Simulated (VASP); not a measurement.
# SrCu3Ge (P-6m2) in VASP: a series of runs, part 2 of 2

VASP 6.6.1.

## Step 3: Single point, PBE

This run uses another cell than the first one, of 22.83 Å³/atom.

Input file INCAR:

```
SYSTEM = SrCu3Ge
ALGO = Normal
EDIFF = 1E-6
ENCUT = 600
GGA = PE
GGA_COMPAT = .False.
ISIF = 2
ISMEAR = 0
LASPH = .True.
LCHARG = .False.
LREAL = .False.
LWAVE = .False.
NBANDS = 36
NELM = 120
PREC = Accurate
SIGMA = 0.2
```

Input file KPOINTS:

```
k-points
0
Gamma
  4 4 3
  0 0 0
```

Input file POSCAR:

```
SrCu3Ge
1.0
    4.9393832090      0.0000000000      0.0000000000
   -2.4696916045      4.2776313381      0.0000000000
    0.0000000000      0.0000000000      5.4033313119
Sr Cu Ge
1 3 1
Direct
    0.3333333333      0.6666666667      0.0000000000
    0.0000000000      0.0000000000      0.0000000000
    0.6666666667      0.3333333333      0.5000000000
    0.3333333333      0.6666666667      0.5000000000
    0.6666666667      0.3333333333      0.0000000000
```

Potentials or basis: VASP PAW PBE potentials, release 64 (Sr_sv, Cu, Ge_d).

Started as:

```console
$ cat potpaw_PBE.64/Sr_sv/POTCAR potpaw_PBE.64/Cu/POTCAR potpaw_PBE.64/Ge_d/POTCAR > POTCAR
$ mpirun -np 1 vasp_std > vasp.out
```

OUTCAR:

```text
SYSTEM = SrCu3Ge
   EDIFF = 1E-6
   ENCUT = 600
   GGA = PE
   ISIF = 2
   ISMEAR = 0
   LASPH = .True.
   LREAL = .False.
   NELM = 120
   PREC = Accurate

 ion  position               nearest neighbor table
   1  0.333  0.667  0.000-   4 2.70   4 2.70   2 2.85   5 2.85   5 2.85   2 2.85   2 2.85   5 2.85
                             3 3.93   3 3.93   3 3.93   3 3.93   3 3.93   3 3.93
   2  0.000  0.000  0.000-   1 2.85   5 2.85   5 2.85   1 2.85   5 2.85   1 2.85
   3  0.667  0.333  0.500-   5 2.70   5 2.70   1 3.93   1 3.93   1 3.93   1 3.93   1 3.93   1 3.93

   4  0.333  0.667  0.500-   1 2.70   1 2.70
   5  0.667  0.333  0.000-   3 2.70   3 2.70   2 2.85   1 2.85   1 2.85   2 2.85   2 2.85   1 2.85

  LATTYP: Found a hexagonal cell.
 ALAT       =     4.9393832090
 C/A-ratio  =     1.0939283476

  Lattice vectors:

 A1 = (   4.9393832090,   0.0000000000,   0.0000000000)
 A2 = (  -2.4696916045,   4.2776313381,   0.0000000000)
 A3 = (   0.0000000000,   0.0000000000,   5.4033313119)

Analysis of symmetry for initial positions (statically):
=====================================================================
 Subroutine PRICEL returns:
 Original cell was already a primitive cell.
[... 163 lines left out ...]
 cond. band min:       3.1921310748   @ k =   0.5000   0.0000   0.3333
 fundamental gap:      0.4244768771
 Fermi energy:         2.8768752699

 k-point     1 :       0.0000    0.0000    0.0000
  band No.  band energies     occupation
      1     -31.5296      2.00000
      2     -21.0047      2.00000
      3     -21.0047      2.00000
      4     -20.9730      2.00000
      5     -20.9640      2.00000
      6     -20.9640      2.00000
[... 301 lines left out ...]
     35       7.8403      0.00000
     36       8.8296      0.00000

------------------------ aborting loop because EDIFF is reached ----------------------------------------

  FORCE on cell =-STRESS in cart. coord.  units (eV):
  Direction    XX          YY          ZZ          XY          YZ          ZX
  --------------------------------------------------------------------------------------
  -------------------------------------------------------------------------------------
  Total        0.3783315      0.3783315      0.0859881      0.0000000      0.0000000      0.0000000
  in kB        5.3093989      5.3093989      1.2067335      0.0000000      0.0000000      0.0000000
  external PRESSURE =       3.9418438 kB  Pullay stress =       0.0000000 kB

 VOLUME and BASIS-vectors are now :
 -----------------------------------------------------------------------------
  energy-cutoff  :      600.00
  volume of cell :      114.17
      direct lattice vectors                 reciprocal lattice vectors
     4.939383209  0.000000000  0.000000000     0.202454428  0.116887118  0.000000000
    -2.469691604  4.277631338  0.000000000     0.000000000  0.233774236  0.000000000
     0.000000000  0.000000000  5.403331312     0.000000000  0.000000000  0.185071013

 POSITION                                       TOTAL-FORCE (eV/Angst)
 -----------------------------------------------------------------------------------
     -0.00000      2.85175      0.00000        -0.000000      0.000000      0.000000
      0.00000      0.00000      0.00000        -0.000000      0.000000      0.000000
      2.46969      1.42588      2.70167         0.000000      0.000000      0.000000
     -0.00000      2.85175      2.70167         0.000000     -0.000000      0.000000
      2.46969      1.42588      0.00000        -0.000000      0.000000      0.000000
 -----------------------------------------------------------------------------------
    total drift:                                0.000000     -0.000000      0.000000

  FREE ENERGIE OF THE ION-ELECTRON SYSTEM (eV)
  ---------------------------------------------------
  free  energy   TOTEN  =       -14.0941837901 eV

  energy  without entropy=      -14.0539079871  energy(sigma->0) =      -14.07404589
```

OSZICAR:

```text
N       E                     dE             d eps       ncg     rms          rms(c)
DAV:   1     0.611218612103E+03    0.61122E+03   -0.27489E+04   624   0.305E+03
DAV:   2     0.822523484540E+02   -0.52897E+03   -0.51216E+03   576   0.710E+02
DAV:   3    -0.902867315592E+01   -0.91281E+02   -0.88209E+02   624   0.232E+02
[... 11 lines left out ...]
DAV:  15    -0.140941197137E+02    0.69397E-03   -0.25671E-03   828   0.137E+00    0.791E-02
DAV:  16    -0.140941832889E+02   -0.63575E-04   -0.60724E-04   864   0.467E-01    0.240E-02
DAV:  17    -0.140941839033E+02   -0.61431E-06   -0.12842E-04   680   0.367E-01    0.287E-02
DAV:  18    -0.140941835841E+02    0.31920E-06   -0.49264E-05   704   0.222E-01    0.106E-02
DAV:  19    -0.140941837901E+02   -0.20602E-06   -0.65205E-06   704   0.287E-02
   1 F= -.14094184E+02 E0= -.14074046E+02  d E =-.402758E-01
```

It took 77 s on 1 thread of Intel Xeon 8481C, shared host; peak memory 0.28 GiB.

Results:

```yaml
Free_energy: -14.0942 eV
Pressure: 0.4 GPa
Band_gap_on_the_k_mesh: zero (an odd number of electrons rules out a gap without spin polarisation)
```

Stress tensor (GPa, compression positive):
```
0.53 0.00 0.00
0.00 0.53 0.00
0.00 0.00 0.12
```

Caveat: the k points lie up to 0.39 Å⁻¹ apart, too coarse for converged energies and pressures of a metal.

The gap in the log of VASP goes by the Fermi energy; the results here count the filled bands.